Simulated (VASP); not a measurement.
# Mo6CO in VASP: a series of runs

Runs on Mo6CO. Level: PBE. Tasks: single point.

Program: VASP 6.6.1. These are calculated values, not measurements. Logs are shortened: lines on timing, memory, paths and dates and some standing lists are left out, and cuts for length are marked.

## 1. The cell of the first run

The cell holds a slab with vacuum, 8 atoms: a = 4.470 Å, b = 4.470 Å, c = 22.259 Å, α = 90.00°, β = 90.00°, γ = 120.00°.

## 2. Single point, PBE

INCAR

```
SYSTEM = Mo6CO
  ALGO = Normal
  DIPOL = 0.5 0.5 0.334
  EDIFF = 1E-6
  ENCUT = 520
  GGA = PE
  IDIPOL = 3
  ISIF = 2
  ISMEAR = 0
  LASPH = .TRUE.
  LCHARG = .FALSE.
  LDIPOL = .TRUE.
  LREAL = .FALSE.
  LWAVE = .FALSE.
  NBANDS = 57
  NELM = 100
  PREC = Accurate
  SIGMA = 0.1
```

KPOINTS

```
k-points
0
G
  6 6 1
  0 0 0
```

POSCAR

```
Mo6CO
1.0
    4.4695355114      0.0000000000      0.0000000000
   -2.2347677557      3.8707312960      0.0000000000
    0.0000000000      0.0000000000     22.2594351375
Mo C O
6 1 1
Direct
    0.6666666667      0.3333333333      0.1796990793
    0.3333333333      0.6666666667      0.2206857490
    0.0000000000      0.0000000000      0.2616724188
    0.6666666667      0.3333333333      0.2990140341
    0.3333333333      0.6666666667      0.3355214634
    0.0000000000      0.0000000000      0.3710532224
    0.1666666667      0.3333333333      0.4752786884
    0.1666666667      0.3333333333      0.5273914214
```

Potentials or basis: VASP PAW PBE potentials, release 64 (Mo_sv, C, O).

Launch:

```sh
$ cat potpaw_PBE.64/Mo_sv/POTCAR potpaw_PBE.64/C/POTCAR potpaw_PBE.64/O/POTCAR > POTCAR
$ mpirun -np 1 vasp_std > vasp.out
```

OUTCAR:

```text
SYSTEM = Mo6CO
   EDIFF = 1E-6
   ENCUT = 520
   GGA = PE
   ISIF = 2
   ISMEAR = 0
   LASPH = .TRUE.
   LREAL = .FALSE.
   NELM = 100
   PREC = Accurate

 ion  position               nearest neighbor table
   1  0.667  0.333  0.180-   4 2.66   2 2.74   2 2.74   2 2.74   3 3.16   3 3.16   3 3.16
   2  0.333  0.667  0.221-   5 2.56   1 2.74   1 2.74   1 2.74   3 2.74   3 2.74   3 2.74   4 3.11
                             4 3.11   4 3.11
   3  0.000  0.000  0.262-   6 2.43   4 2.71   4 2.71   4 2.71   2 2.74   2 2.74   2 2.74   5 3.06
                             5 3.06   5 3.06   1 3.16   1 3.16   1 3.16
   4  0.667  0.333  0.299-   1 2.66   5 2.71   5 2.71   5 2.71   3 2.71   3 2.71   3 2.71   6 3.04
                             6 3.04   6 3.04   2 3.11   2 3.11   2 3.11
   5  0.333  0.667  0.336-   2 2.56   6 2.70   6 2.70   6 2.70   4 2.71   4 2.71   4 2.71   3 3.06
                             3 3.06   3 3.06
   6  0.000  0.000  0.371-   3 2.43   7 2.65   5 2.70   5 2.70   5 2.70   4 3.04   4 3.04   4 3.04

   7  0.167  0.333  0.475-   8 1.16   6 2.65
   8  0.167  0.333  0.527-   7 1.16

  LATTYP: Found a hexagonal cell.
 ALAT       =     4.4695355114
 C/A-ratio  =     4.9802569150

  Lattice vectors:

 A1 = (   4.4695355114,   0.0000000000,   0.0000000000)
 A2 = (  -2.2347677557,   3.8707312960,   0.0000000000)
 A3 = (   0.0000000000,   0.0000000000,  22.2594351375)

Analysis of symmetry for initial positions (statically):
=====================================================================
 Subroutine PRICEL returns:
 Original cell was already a primitive cell.

 Routine SETGRP: Setting up the symmetry group for a
 hexagonal supercell.

 Subroutine GETGRP returns: Found  2 space group operations
 (whereof  2 operations were pure point group operations)
 out of a pool of 24 trial point group operations.

The static configuration has the point symmetry C_1h.

Analysis of symmetry for dynamics (positions and initial velocities):
=====================================================================
 Subroutine PRICEL returns:
 Original cell was already a primitive cell.

 Routine SETGRP: Setting up the symmetry group for a
 hexagonal supercell.

 Subroutine GETGRP returns: Found  2 space group operations
 (whereof  2 operations were pure point group operations)
 out of a pool of 24 trial point group operations.

The dynamic configuration has the point symmetry C_1h.

 Subroutine INISYM returns: Found  2 space group operations
 (whereof  2 operations are pure point group operations),
 and found     1 'primitive' translations

----------------------------------------------------------------------------------------

                                     Primitive cell

  volume of cell :     385.0965

  direct lattice vectors                    reciprocal lattice vectors
     4.469535511  0.000000000  0.000000000     0.223736896  0.129174557  0.000000000
    -2.234767756  3.870731296  0.000000000     0.000000000  0.258349114  0.000000000
     0.000000000  0.000000000 22.259435137     0.000000000  0.000000000  0.044924770

  length of vectors
     4.469535511  4.469535511 22.259435137     0.258349114  0.258349114  0.044924770

  position of ions in fractional coordinates (direct lattice)
     0.666666667  0.333333333  0.179699079
     0.333333333  0.666666667  0.220685749
     0.000000000  0.000000000  0.261672419
     0.666666667  0.333333333  0.299014034
     0.333333333  0.666666667  0.335521463
     0.000000000  0.000000000  0.371053222
     0.166666667  0.333333333  0.475278688
     0.166666667  0.333333333  0.527391421

  ion indices of the primitive-cell ions
   primitive index   ion index
                 1           1
                 2           2
                 3           3
                 4           4
                 5           5
                 6           6
                 7           7
                 8           8

----------------------------------------------------------------------------------------

 KPOINTS: k-points

Automatic generation of k-mesh.
 Grid dimensions read from file:
 generate k-points for:    6    6    1

 Generating k-lattice:

  Cartesian coordinates                     Fractional coordinates (reciprocal lattice)
     0.037289483  0.021529093  0.000000000     0.166666667  0.000000000  0.000000000
     0.000000000  0.043058186  0.000000000     0.000000000  0.166666667  0.000000000
     0.000000000  0.000000000  0.044924770     0.000000000  0.000000000  1.000000000

  Length of vectors
     0.043058186  0.043058186  0.044924770

  Shift w.r.t. Gamma in fractional coordinates (k-lattice)
     0.000000000  0.000000000  0.000000000

 Subroutine IBZKPT returns following result:
 ===========================================

 Found     13 irreducible k-points:

 Following reciprocal coordinates:
            Coordinates               Weight
  0.000000  0.000000  0.000000      1.000000
  0.166667 -0.000000  0.000000      4.000000
  0.000000  0.166667  0.000000      2.000000
  0.333333  0.000000  0.000000      4.000000
  0.000000  0.333333  0.000000      2.000000
  0.500000  0.000000  0.000000      2.000000
  0.000000  0.500000  0.000000      1.000000
  0.166667  0.166667  0.000000      4.000000
 -0.333333  0.166667  0.000000      2.000000
  0.333333  0.166667  0.000000      4.000000
 -0.166667  0.500000  0.000000      4.000000
  0.500000  0.333333  0.000000      4.000000
  0.333333  0.333333  0.000000      2.000000
   k-points           NKPTS =     13   k-points in BZ     NKDIM =     13   number of bands    NBANDS=     57
   number of dos      NEDOS =    301   number of ions     NIONS =      8
   total plane-waves  NPLWV = 217728
   dimension x,y,z NGX =    36 NGY =   36 NGZ =  168
   dimension x,y,z NGXF=    72 NGYF=   72 NGZF=  336
   ions per type =               6   1   1
   NGX,Y,Z   is equivalent  to a cutoff of  13.39, 13.39, 12.55 a.u.
   NGXF,Y,Z  is equivalent  to a cutoff of  26.78, 26.78, 25.09 a.u.
 SYSTEM =  Mo6CO
   PREC   = accura    normal or accurate (medium, high low for compatibility)
   ISTART =      0    job   : 0-new  1-cont  2-samecut
   ICHARG =      2    charge: 1-file 2-atom 10-const
   ISPIN  =      1    spin polarized calculation?
   LNONCOLLINEAR =      F non collinear calculations
   LSORBIT =      F    spin-orbit coupling
   LASPH  =      T    aspherical Exc in radial PAW
   ENCUT  =  520.0 eV  38.22 Ry    6.18 a.u.   8.31  8.31 41.39*2*pi/ulx,y,z
   NELM   =    100;   NELMIN=  2; NELMDL= -5     # of ELM steps
   EDIFF  = 0.1E-05   stopping-criterion for ELM
   LREAL  =      F    real-space projection
   EDIFFG = 0.1E-04   stopping-criterion for IOM
   NSW    =      0    number of steps for IOM
   IBRION =     -1    ionic relax: 0-MD 1-quasi-New 2-CG
   NFREE  =      0    steps in history (QN), initial steepest desc. (CG)
   ISIF   =      2    stress and relaxation
   ISYM   =      2    0-nonsym 1-usesym 2-fastsym
   POTIM  = 0.5000    time-step for ionic-motion
   TEBEG  =    0.0;   TEEND  =   0.0 temperature during run
   PSTRESS=    0.0 pullay stress
   NELECT =      94.0000    total number of electrons
   NUPDOWN=      -1.0000    fix difference up-down
   EMIN   =  10.00;   EMAX   =-10.00  energy-range for DOS
   EFERMI =   0.00;   METHOD = LEGACY
   ISMEAR =     0;   SIGMA  =   0.10  broadening in eV -4-tet -1-fermi 0-gaus
   EFERMI_NEDOS =   21; number of points for ismear=-14 and -15
   IALGO  =     38    algorithm
   IMIX   =      4    mixing-type and parameters
     AMIX     =   0.40;   BMIX     =  1.00
     AMIX_MAG =   1.60;   BMIX_MAG =  1.00
  volume/ion in A,a.u.               =      48.14       324.84
  Fermi-wavevector in a.u.,A,eV,Ry     =   1.023122  1.933421 14.242299  1.046779
  Thomas-Fermi vector in A             =   2.156839
   LORBIT       =      0    0 simple, 1 ext, 2 COOP (PROOUT), +10 PAW based schemes
   GGA     = PE    functional components
   LHFCALC =     F    Hartree Fock is set to
   AEXX    =    0.0000 exact exchange contribution
   IVDW    =     0    specifies the selected vdW correction
   LEPSILON=     F    determine dielectric tensor
   LRPA    =     F    only Hartree local field effects (RPA)
 non-spin polarized calculation
 Gauss-broadening in eV      SIGMA  =   0.10
  energy-cutoff  :      520.00
  volume of cell :      385.10
 maximum number of plane-waves:     10413
 NGX is ok and might be reduce to    36

 dipolmoment           0.000000      0.000000     -0.001247 electrons x Angstroem

 number of electron      94.0000010 magnetization

 dipolmoment           0.000000      0.000000      0.103907 electrons x Angstroem

 Free energy of the ion-electron system (eV)
  ---------------------------------------------------
  ext. energy  EPLUGINS =         0.00000000
  ---------------------------------------------------
  free energy    TOTEN  =       -74.04052013 eV

  energy without entropy =      -73.99531468  energy(sigma->0) =      -74.01791741

 E-fermi :   0.4934     XC(G=0):  -4.9247

 val. band max:        0.4695683006   @ k =  -0.3333   0.1667   0.0000
 cond. band min:       0.4959981624   @ k =   0.0000   0.5000   0.0000
 fundamental gap:      0.0264298618
 Fermi energy:         0.4933767236

 k-point     1 :       0.0000    0.0000    0.0000
  band No.  band energies     occupation
      1     -60.6709      2.00000
      2     -60.4309      2.00000
      3     -60.3884      2.00000
      4     -60.3712      2.00000
      5     -60.2206      2.00000
      6     -60.1717      2.00000
[... 49 lines left out ...]
     56       2.5308      0.00000
     57       2.5670      0.00000

 k-point     2 :       0.1667   -0.0000    0.0000
  band No.  band energies     occupation
      1     -60.6496      2.00000
      2     -60.4331      2.00000
      3     -60.3941      2.00000
      4     -60.3686      2.00000
      5     -60.2256      2.00000
      6     -60.1838      2.00000
[... 49 lines left out ...]
     56       2.4878      0.00000
     57       2.5338      0.00000

 k-point     3 :       0.0000    0.1667    0.0000
  band No.  band energies     occupation
      1     -60.6496      2.00000
      2     -60.4331      2.00000
      3     -60.3941      2.00000
      4     -60.3686      2.00000
      5     -60.2256      2.00000
      6     -60.1838      2.00000
[... 534 lines left out ...]
      1     -60.5491      2.00000
      2     -60.4789      2.00000
      3     -60.4236      2.00000
      4     -60.3344      2.00000
      5     -60.2411      2.00000
      6     -60.2309      2.00000
[... 49 lines left out ...]
     56       2.0849      0.00000
     57       2.3976      0.00000

 k-point    13 :       0.3333    0.3333    0.0000
  band No.  band energies     occupation
      1     -60.5097      2.00000
      2     -60.4941      2.00000
      3     -60.4452      2.00000
      4     -60.3229      2.00000
      5     -60.2450      2.00000
      6     -60.2415      2.00000
[... 49 lines left out ...]
     56       2.0963      0.00000
     57       2.3769      0.00000

------------------------ aborting loop because EDIFF is reached ----------------------------------------

 vacuum level on the upper side and lower side of the slab       (xc-potential included)         0.377        -0.684

  FORCE on cell =-STRESS in cart. coord.  units (eV):
  Direction    XX          YY          ZZ          XY          YZ          ZX
  --------------------------------------------------------------------------------------
  -------------------------------------------------------------------------------------
  Total       -5.1739213     -6.0007191     -4.0502008      0.0000000     -1.2166567      0.0000000
  in kB      -21.5258767    -24.9657333    -16.8506857      0.0000000     -5.0618476      0.0000000
  external PRESSURE =     -21.1140985 kB  Pullay stress =       0.0000000 kB

 VOLUME and BASIS-vectors are now :
 -----------------------------------------------------------------------------
  energy-cutoff  :      520.00
  volume of cell :      385.10
      direct lattice vectors                 reciprocal lattice vectors
     4.469535511  0.000000000  0.000000000     0.223736896  0.129174557  0.000000000
    -2.234767756  3.870731296  0.000000000     0.000000000  0.258349114  0.000000000
     0.000000000  0.000000000 22.259435137     0.000000000  0.000000000  0.044924770

 POSITION                                       TOTAL-FORCE (eV/Angst)
 -----------------------------------------------------------------------------------
      2.23477      1.29024      4.00000        -0.000000     -0.083703      1.516309
     -0.00000      2.58049      4.91234        -0.000000     -0.004985     -0.217021
      0.00000      0.00000      5.82468        -0.000000      0.016380     -1.794884
      2.23477      1.29024      6.65588        -0.000000      0.182967     -0.496070
     -0.00000      2.58049      7.46852        -0.000000      0.197186      0.311632
      0.00000      0.00000      8.25944        -0.000000      0.334653      1.692718
      0.00000      1.29024     10.57944        -0.000000     -0.978719     -0.317024
      0.00000      1.29024     11.73944         0.000000      0.336222     -0.695661
 -----------------------------------------------------------------------------------
    total drift:                               -0.000001     -0.000013      0.000581

  FREE ENERGIE OF THE ION-ELECTRON SYSTEM (eV)
  ---------------------------------------------------
  free  energy   TOTEN  =       -74.0405201347 eV

  energy  without entropy=      -73.9953146780  energy(sigma->0) =      -74.01791741

 vacuum level on the upper side and lower side of the slab         4.932         3.844
```

It took 5.6 min on 1 thread of Intel Xeon 6975P-C (Granite Rapids), shared host; peak memory 0.64 GiB.

What came out:

```
Free energy            : -74.0405 eV
Largest force          : 1.795 eV/Å
Band gap on the k mesh : 0.01 eV (least direct gap 0.04 eV)
```

Forces in eV/Å, atoms in the order of the input:
```
Mo   0.000 -0.084  1.516
Mo   0.000 -0.005 -0.217
Mo   0.000  0.016 -1.795
Mo   0.000  0.183 -0.496
Mo   0.000  0.197  0.312
Mo   0.000  0.335  1.693
C    0.000 -0.979 -0.317
O    0.000  0.336 -0.696
```

Caveat: the smearing spreads over this small gap.

(Part 1 of 2 ends here.)

The gap in the log of VASP goes by the Fermi energy; the results here count the filled bands.